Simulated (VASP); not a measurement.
# Mn (P6_3/mmc) in VASP: single point with r2SCAN

Aim: the single point of Mn with r2SCAN.

Everything below comes from runs of VASP 6.6.1. Logs are shortened: lines on timing, memory, paths and dates and some standing lists are left out, and cuts for length are marked.

## 1. The cell of the first run

Symmetry: P6_3/mmc, No. 194, hexagonal system. The conventional cell has a = 2.456 Å, b = 2.456 Å, c = 3.989 Å, α = 90.00°, β = 90.00°, γ = 120.00°. Mn (site symmetry -6m2) has 12 Mn at 2.45 to 2.46 Å within 3.2 Å.

This isn't the form of Mn at room conditions, which is a 58-atom cubic cell.

## 2. Single point, r2SCAN, collinear spin, ferromagnetic start

Contents of POSCAR:

```
Mn
1.0
    2.4561410344      0.0000000029      0.0000000000
   -1.2280705197      2.1270805296      0.0000000000
    0.0000000000      0.0000000000      3.9893490394
Mn
2
Direct
    0.6666666667      0.3333333333      0.7500000000
    0.3333333333      0.6666666667      0.2500000000
```

Contents of INCAR.step1:

```
ALGO = Normal
EDIFF = 1E-4
ENCUT = 520
GGA = PE
ISMEAR = -1
ISPIN = 2
LASPH = True
LCHARG = False
LMAXMIX = 4
LREAL = False
LWAVE = True
MAGMOM = 5.2 5.2
NBANDS = 24
NELM = 150
PREC = Accurate
SIGMA = 0.1
```

Contents of INCAR.step2:

```
ALGO = Normal
EDIFF = 1E-6
ENCUT = 520
ISIF = 2
ISMEAR = -1
ISPIN = 2
ISTART = 1
LASPH = True
LCHARG = False
LMAXMIX = 4
LMIXTAU = True
LORBIT = 11
LREAL = False
LWAVE = False
MAGMOM = 5.2 5.2
METAGGA = R2SCAN
NBANDS = 24
NELM = 150
PREC = Accurate
SIGMA = 0.1
```

Contents of KPOINTS:

```
k-points
0
Gamma
  10 10 6
```

Potentials or basis: VASP PAW PBE potentials, release 64 (Mn_pv).

On the command line:

```sh
$ cat potpaw_PBE.64/Mn_pv/POTCAR > POTCAR
$ cp INCAR.step1 INCAR
$ mpirun -np 1 vasp_std > vasp.out
$ cp INCAR.step2 INCAR
$ mpirun -np 1 vasp_std > vasp.out
```

OUTCAR:

```text
EDIFF = 1E-6
   ENCUT = 520
   ISIF = 2
   ISMEAR = -1
   ISPIN = 2
   ISTART = 1
   LASPH = True
   LORBIT = 11
   LREAL = False
   METAGGA = R2SCAN
   NELM = 150
   PREC = Accurate

 ion  position               nearest neighbor table
   1  0.667  0.333  0.750-   2 2.45   2 2.45   2 2.45   2 2.45   2 2.45   2 2.45
   2  0.333  0.667  0.250-   1 2.45   1 2.45   1 2.45   1 2.45   1 2.45   1 2.45

  LATTYP: Found a hexagonal cell.
 ALAT       =     2.4561410344
 C/A-ratio  =     1.6242345140

  Lattice vectors:

 A1 = (   2.4561410344,   0.0000000029,   0.0000000000)
 A2 = (  -1.2280705197,   2.1270805296,   0.0000000000)
 A3 = (   0.0000000000,   0.0000000000,   3.9893490394)

Analysis of symmetry for initial positions (statically):
=====================================================================
 Subroutine PRICEL returns:
 Original cell was already a primitive cell.

 Routine SETGRP: Setting up the symmetry group for a
 hexagonal supercell.

 Subroutine GETGRP returns: Found 24 space group operations
 (whereof 12 operations were pure point group operations)
 out of a pool of 24 trial point group operations.

The static configuration has the point symmetry D_3d.
 The point group associated with its full space group is D_6h.

Analysis of symmetry for dynamics (positions and initial velocities):
=====================================================================
 Subroutine PRICEL returns:
 Original cell was already a primitive cell.

 Routine SETGRP: Setting up the symmetry group for a
 hexagonal supercell.

 Subroutine GETGRP returns: Found 24 space group operations
 (whereof 12 operations were pure point group operations)
 out of a pool of 24 trial point group operations.

The dynamic configuration has the point symmetry D_3d.
 The point group associated with its full space group is D_6h.

Analysis of structural, dynamic, and magnetic symmetry:
=====================================================================
 Subroutine PRICEL returns:
 Original cell was already a primitive cell.

 Routine SETGRP: Setting up the symmetry group for a
 hexagonal supercell.

 Subroutine GETGRP returns: Found 24 space group operations
 (whereof 12 operations were pure point group operations)
 out of a pool of 24 trial point group operations.

The overall configuration has the point symmetry D_3d.
 The point group associated with its full space group is D_6h.

 Subroutine INISYM returns: Found 24 space group operations
 (whereof 12 operations are pure point group operations),
 and found     1 'primitive' translations

----------------------------------------------------------------------------------------

                                     Primitive cell

  volume of cell :      20.8420

  direct lattice vectors                    reciprocal lattice vectors
     2.456141034  0.000000003  0.000000000     0.407142744  0.235063973  0.000000000
    -1.228070520  2.127080530  0.000000000    -0.000000001  0.470127946  0.000000000
     0.000000000  0.000000000  3.989349039     0.000000000  0.000000000  0.250667462

  length of vectors
     2.456141034  2.456141034  3.989349039     0.470127946  0.470127946  0.250667462

  position of ions in fractional coordinates (direct lattice)
     0.666666667  0.333333333  0.750000000
     0.333333333  0.666666667  0.250000000

  ion indices of the primitive-cell ions
   primitive index   ion index
                 1           1
                 2           2

----------------------------------------------------------------------------------------

 KPOINTS: k-points

Automatic generation of k-mesh.
 Grid dimensions read from file:
 generate k-points for:   10   10    6

 Generating k-lattice:

  Cartesian coordinates                     Fractional coordinates (reciprocal lattice)
     0.040714274  0.023506397  0.000000000     0.100000000  0.000000000  0.000000000
    -0.000000000  0.047012795  0.000000000     0.000000000  0.100000000  0.000000000
     0.000000000  0.000000000  0.041777910     0.000000000  0.000000000  0.166666667

  Length of vectors
     0.047012795  0.047012795  0.041777910

  Shift w.r.t. Gamma in fractional coordinates (k-lattice)
     0.000000000  0.000000000  0.000000000

 Subroutine IBZKPT returns following result:
 ===========================================

 Found     56 irreducible k-points:

 Following reciprocal coordinates:
            Coordinates               Weight
  0.000000  0.000000  0.000000      1.000000
  0.100000  0.000000  0.000000      6.000000
  0.200000  0.000000  0.000000      6.000000
  0.300000  0.000000  0.000000      6.000000
  0.400000  0.000000  0.000000      6.000000
  0.500000  0.000000  0.000000      3.000000
[... 16 lines left out ...]
  0.300000  0.100000  0.166667     24.000000
  0.400000  0.100000  0.166667     24.000000
 [... further k-points ...]
   k-points           NKPTS =     56   k-points in BZ     NKDIM =     56   number of bands    NBANDS=     24
   number of dos      NEDOS =    301   number of ions     NIONS =      2
   total plane-waves  NPLWV =   9720
   dimension x,y,z NGX =    18 NGY =   18 NGZ =   30
   dimension x,y,z NGXF=    36 NGYF=   36 NGZF=   60
   ions per type =               2
   NGX,Y,Z   is equivalent  to a cutoff of  12.18, 12.18, 12.50 a.u.
   NGXF,Y,Z  is equivalent  to a cutoff of  24.37, 24.37, 25.00 a.u.
 SYSTEM =  unknown system
   PREC   = accura    normal or accurate (medium, high low for compatibility)
   ISTART =      1    job   : 0-new  1-cont  2-samecut
   ICHARG =      0    charge: 1-file 2-atom 10-const
   ISPIN  =      2    spin polarized calculation?
   LNONCOLLINEAR =      F non collinear calculations
   LSORBIT =      F    spin-orbit coupling
   LASPH  =      T    aspherical Exc in radial PAW
   ENCUT  =  520.0 eV  38.22 Ry    6.18 a.u.   4.57  4.57  7.42*2*pi/ulx,y,z
   NELM   =    150;   NELMIN=  2; NELMDL=  0     # of ELM steps
   EDIFF  = 0.1E-05   stopping-criterion for ELM
   LREAL  =      F    real-space projection
   EDIFFG = 0.1E-04   stopping-criterion for IOM
   NSW    =      0    number of steps for IOM
   IBRION =     -1    ionic relax: 0-MD 1-quasi-New 2-CG
   NFREE  =      0    steps in history (QN), initial steepest desc. (CG)
   ISIF   =      2    stress and relaxation
   ISYM   =      2    0-nonsym 1-usesym 2-fastsym
   POTIM  = 0.5000    time-step for ionic-motion
   TEBEG  =    0.0;   TEEND  =   0.0 temperature during run
   PSTRESS=    0.0 pullay stress
   NELECT =      26.0000    total number of electrons
   NUPDOWN=      -1.0000    fix difference up-down
   EMIN   =  10.00;   EMAX   =-10.00  energy-range for DOS
   EFERMI =   0.00;   METHOD = LEGACY
   ISMEAR =    -1;   SIGMA  =   0.10  broadening in eV -4-tet -1-fermi 0-gaus
   EFERMI_NEDOS =   21; number of points for ismear=-14 and -15
   IALGO  =     38    algorithm
   IMIX   =      4    mixing-type and parameters
     AMIX     =   0.40;   BMIX     =  1.00
     AMIX_MAG =   1.60;   BMIX_MAG =  1.00
  volume/ion in A,a.u.               =      10.42        70.32
  Fermi-wavevector in a.u.,A,eV,Ry     =   1.762326  3.330313 42.256867  3.105792
  Thomas-Fermi vector in A             =   2.830721
   LORBIT       =     11    0 simple, 1 ext, 2 COOP (PROOUT), +10 PAW based schemes
   METAGGA = R2SCAN    functional components
   LHFCALC =     F    Hartree Fock is set to
   AEXX    =    0.0000 exact exchange contribution
   IVDW    =     0    specifies the selected vdW correction
   LEPSILON=     F    determine dielectric tensor
   LRPA    =     F    only Hartree local field effects (RPA)
 spin polarized calculation
  energy-cutoff  :      520.00
  volume of cell :       20.84
 maximum number of plane-waves:       578
   NGX =  9   NGY =  9   NGZ = 15

 number of electron      26.0000031 magnetization      -0.0000150

 Free energy of the ion-electron system (eV)
  ---------------------------------------------------
  ext. energy  EPLUGINS =         0.00000000
  ---------------------------------------------------
  free energy    TOTEN  =       -28.57445283 eV

  energy without entropy =      -28.48730013  energy(sigma->0) =      -28.53087648

 E-fermi :  10.7115     XC(G=0): -15.6182

 val. band max:       10.6996663199   @ k =   0.1000   0.1000   0.0000
 cond. band min:      10.7285299834   @ k =   0.1000   0.0000   0.0000
 fundamental gap:      0.0288636635
 Fermi energy:        10.7114652006

 spin component 1

 k-point     1 :       0.0000    0.0000    0.0000
  band No.  band energies     occupation
      1     -39.4382      1.00000
      2     -38.6718      1.00000
      3     -38.6717      1.00000
      4     -38.5552      1.00000
      5     -38.5551      1.00000
      6     -38.5508      1.00000
[... 16 lines left out ...]
     23      38.8729      0.00000
     24      38.8729      0.00000

 k-point     2 :       0.1000    0.0000    0.0000
  band No.  band energies     occupation
      1     -39.4095      1.00000
      2     -38.7348      1.00000
      3     -38.6916      1.00000
      4     -38.6204      1.00000
      5     -38.5645      1.00000
      6     -38.5613      1.00000
[... 16 lines left out ...]
     23      35.9446      0.00000
     24      38.0745      0.00000

 k-point     3 :       0.2000    0.0000    0.0000
  band No.  band energies     occupation
      1     -39.3296      1.00000
      2     -38.9010      1.00000
      3     -38.7866      1.00000
      4     -38.7417      1.00000
      5     -38.5934      1.00000
      6     -38.5905      1.00000
[... 16 lines left out ...]
     23      34.1397      0.00000
     24      36.0252      0.00000
[... 514 lines left out ...]
 k-point    23 :       0.3000    0.1000    0.1667
  band No.  band energies     occupation
      1     -39.2557      1.00000
      2     -39.1316      1.00000
      3     -39.0201      1.00000
      4     -38.8423      1.00000
      5     -38.7049      1.00000
      6     -38.6708      1.00000
[... 16 lines left out ...]
     23      32.4215      0.00000
     24      33.4882      0.00000

 k-point    24 :       0.4000    0.1000    0.1667
  band No.  band energies     occupation
      1     -39.3380      1.00000
      2     -39.2087      1.00000
      3     -38.9886      1.00000
      4     -38.8737      1.00000
      5     -38.7546      1.00000
      6     -38.7018      1.00000
[... 16 lines left out ...]
     23      30.3198      0.00000
     24      32.0741      0.00000

 [... further k-points ...]

 spin component 2

 k-point     1 :       0.0000    0.0000    0.0000
  band No.  band energies     occupation
      1     -39.4382      1.00000
      2     -38.6718      1.00000
      3     -38.6717      1.00000
      4     -38.5552      1.00000
      5     -38.5551      1.00000
      6     -38.5508      1.00000
[... 16 lines left out ...]
     23      38.8729      0.00000
     24      38.8729      0.00000

 k-point     2 :       0.1000    0.0000    0.0000
  band No.  band energies     occupation
      1     -39.4095      1.00000
      2     -38.7348      1.00000
      3     -38.6916      1.00000
      4     -38.6205      1.00000
      5     -38.5645      1.00000
      6     -38.5613      1.00000
[... 16 lines left out ...]
     23      35.9446      0.00000
     24      38.0745      0.00000

 k-point     3 :       0.2000    0.0000    0.0000
  band No.  band energies     occupation
      1     -39.3296      1.00000
      2     -38.9010      1.00000
      3     -38.7866      1.00000
      4     -38.7417      1.00000
      5     -38.5934      1.00000
      6     -38.5905      1.00000
[... 16 lines left out ...]
     23      34.1397      0.00000
     24      36.0252      0.00000
[... 514 lines left out ...]
 k-point    23 :       0.3000    0.1000    0.1667
  band No.  band energies     occupation
      1     -39.2557      1.00000
      2     -39.1317      1.00000
      3     -39.0201      1.00000
      4     -38.8423      1.00000
      5     -38.7049      1.00000
      6     -38.6708      1.00000
[... 16 lines left out ...]
     23      32.4215      0.00000
     24      33.4882      0.00000

 k-point    24 :       0.4000    0.1000    0.1667
  band No.  band energies     occupation
      1     -39.3381      1.00000
      2     -39.2087      1.00000
      3     -38.9886      1.00000
      4     -38.8737      1.00000
      5     -38.7546      1.00000
      6     -38.7018      1.00000
[... 16 lines left out ...]
     23      30.3198      0.00000
     24      32.0741      0.00000

 [... further k-points ...]

------------------------ aborting loop because EDIFF is reached ----------------------------------------

  FORCE on cell =-STRESS in cart. coord.  units (eV):
  Direction    XX          YY          ZZ          XY          YZ          ZX
  --------------------------------------------------------------------------------------
  -------------------------------------------------------------------------------------
  Total        0.0266927      0.0266927      0.0698474      0.0000000      0.0000000     -0.0000000
  in kB        2.0519348      2.0519348      5.3693462      0.0000000      0.0000000     -0.0000000
  external PRESSURE =       3.1577386 kB  Pullay stress =       0.0000000 kB

 VOLUME and BASIS-vectors are now :
 -----------------------------------------------------------------------------
  energy-cutoff  :      520.00
  volume of cell :       20.84
      direct lattice vectors                 reciprocal lattice vectors
     2.456141034  0.000000003  0.000000000     0.407142744  0.235063973  0.000000000
    -1.228070520  2.127080530  0.000000000    -0.000000001  0.470127946  0.000000000
     0.000000000  0.000000000  3.989349039     0.000000000  0.000000000  0.250667462

 POSITION                                       TOTAL-FORCE (eV/Angst)
 -----------------------------------------------------------------------------------
      1.22807      0.70903      2.99201        -0.000000      0.000000      0.000000
     -0.00000      1.41805      0.99734         0.000000     -0.000000      0.000000
 -----------------------------------------------------------------------------------
    total drift:                               -0.000000      0.000000     -0.000000

  FREE ENERGIE OF THE ION-ELECTRON SYSTEM (eV)
  ---------------------------------------------------
  free  energy   TOTEN  =       -28.5744528349 eV

  energy  without entropy=      -28.4873001272  energy(sigma->0) =      -28.53087648

 total charge

# of ion       s       p       d       tot
------------------------------------------
    1        0.475   6.434   5.167  12.077
    2        0.475   6.434   5.167  12.077
--------------------------------------------------
tot          0.951  12.869  10.335  24.154

 magnetization (x)

# of ion       s       p       d       tot
------------------------------------------
    1        0.000   0.000  -0.000  -0.000
    2        0.000   0.000  -0.000  -0.000
--------------------------------------------------
tot          0.000   0.000  -0.000  -0.000
```

It took 2.3 min on 1 thread of Intel Xeon Platinum 8488C (Sapphire Rapids), shared host; peak memory 0.16 GiB.

Results:

```yaml
Free_energy: -28.5745 eV
Pressure: 0.3 GPa
Band_gap_on_the_k_mesh: zero (filled and empty bands overlap)
Net_moment: 0.00 μB per cell
Valence_electrons_inside_the_program's_atomic_spheres: Mn 12.08
```

Caveat: the moments typed at the start vanished in this run; the PAW data sets were made with another functional, which shifts forces and pressure a little.

The gap in the log of VASP goes by the Fermi energy; the results here count the filled bands.